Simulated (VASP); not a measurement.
Runs of VASP 6.6.1 on SrPrI. The structure is that of space group P-6m2 (No. 187), or close to it. The cells are those of the table. The cell was generated, and may not be a known phase.

```tsv
task	cell	k mesh	gap on the mesh (eV)	pressure (GPa)	relaxed volume (Å³/atom)
relaxation of cell and atoms	relaxed from a = 5.831, b = 5.831, c = 4.170 Å, angles 90.0, 90.0, 120.0°, 3 atoms	12 × 12 × 12	none	0.0	40.50
single point	a = 5.831, b = 5.831, c = 4.170 Å, angles 90.0, 90.0, 120.0°, 3 atoms	6 × 6 × 4	none	(a)	-
single point	a = 5.152, b = 5.152, c = 4.883 Å, angles 90.0, 90.0, 120.0°, 3 atoms	6 × 6 × 4	none	4.8	-
single point	a = 5.826, b = 5.826, c = 4.128 Å, angles 90.0, 90.0, 120.0°, 3 atoms	12 × 12 × 12	none	0.0	-
relaxation of cell and atoms	relaxed from a = 5.152, b = 5.152, c = 4.883 Å, angles 90.0, 90.0, 120.0°, 3 atoms	6 × 6 × 4	none	0.0	41.22
```

Alike in all rows: level PBE; potentials or basis VASP PAW PBE potentials, release 64 (Sr_sv, Pr_3, I), 4f in core; no spin polarisation; cutoff (eV) 500; smearing gaussian 0.1 eV.

**Question.** Estimate the missing entries.

**Answer.** (a) 0.2.

Caveats: some runs use coarse meshes; spin-orbit coupling is left out, which moves the levels of the heavy elements; the 4f electrons are frozen in the core, so they carry no moment and show no levels; the run has no spin polarisation; the stress differs along the axes, from -1 to 8 GPa (at least some runs).

A k mesh can miss the band edges, and the runs leave out spin-orbit coupling on I, Pr, Sr.

A gap of «none» marks levels without a gap at the run's occupations.

Wall-clock times with 3 atoms in the input: PBE single point (3 runs), 36 s to 5.7 min each; PBE cell relaxation (2 runs), 6.5 to 20 min each. They ran on one MPI rank of Intel Xeon Platinum 8488C (Sapphire Rapids). Launch command: `mpirun -np 1 vasp_std > vasp.out`. This isn't a like-for-like benchmark. The hosts were shared with other jobs, which can slow a run.
